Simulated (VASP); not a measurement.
Crystal: ZrAl3B3N.

```
Zr Al B N
1.0
     3.86462    0.00000    0.00000
     0.00000    3.86462    0.00000
     0.00000    0.00000    7.23263
Zr Al B N
1 3 3 1
Cartesian
  0.0000 0.0000 0.0000
  1.9323 1.9323 5.5230
  1.9323 1.9323 1.7096
  0.0000 0.0000 3.6163
  0.0000 1.9323 0.0000
  1.9323 0.0000 0.0000
  1.9323 1.9323 3.6163
  1.9323 1.9323 0.0000
```

The cell was generated, and may not be a known phase.

- Program: VASP 6.6.1
- Task: relaxation of cell and atoms
- Functional: PBE
- Potentials or basis: VASP PAW PBE potentials, release 64 (Zr_sv, Al, B, N)
- Cutoff: 600 eV
- k mesh: 3 × 3 × 2
- Occupations: gaussian, width 0.15 eV
- Spin: no spin polarisation

At the start: pressure 30.8 GPa; volume 13.50 Å³/atom.

Q: How do energy, volume and symmetry change on relaxing?

A: Over 6 steps the energy falls by 411.3 meV/atom and the volume is 18.14 Å³/atom (+34.3 %); space group P4/mmm (No. 123, to 0.1 Å) before and after.

The path:
```
step  energy change (eV)  largest force (eV/Å)  pressure (GPa)  volume (Å³)
   1              0.0000                1.6902           30.77       108.02
   2             -2.7098                2.4597           -5.49       153.66
   3             -2.9428                1.9437           -0.23       141.30
   4             -3.2769                0.6148            0.68       144.80
   5             -3.2896                0.0987            0.33       144.31
   6             -3.2907                0.0288           -0.05       145.09
```

Final structure:
```yaml
crystal:
  lattice:
    - [4.41283, 0.00000, 0.00000]
    - [0.00000, 4.41283, 0.00000]
    - [0.00000, 0.00000, 7.45079]
  atoms:
    - { symbol: Zr, position: [0.00000, 0.00000, 0.00000] }
    - { symbol: Al, position: [0.50000, 0.50000, 0.76372] }
    - { symbol: Al, position: [0.50000, 0.50000, 0.23628] }
    - { symbol: Al, position: [0.00000, 0.00000, 0.50000] }
    - { symbol: B, position: [0.00000, 0.50000, 0.00000] }
    - { symbol: B, position: [0.50000, 0.00000, 0.00000] }
    - { symbol: B, position: [0.50000, 0.50000, 0.50000] }
    - { symbol: N, position: [0.50000, 0.50000, 0.00000] }
```

Caveat: the k points lie up to 0.47 Å⁻¹ apart in the final cell, too coarse for converged energies and pressures of a metal; the volume moved by over 15 % at a fixed basis, so the end points are rough; an odd number of electrons without spin polarisation forces a metal; a magnetic or distorted state may lie lower.

The PBE cell relaxation behind this (8 atoms in its input) took 82 s of wall time on one MPI rank of Intel Xeon 8481C. Launch command: `mpirun -np 1 vasp_std > vasp.out`. The host was shared, so the time is rough.
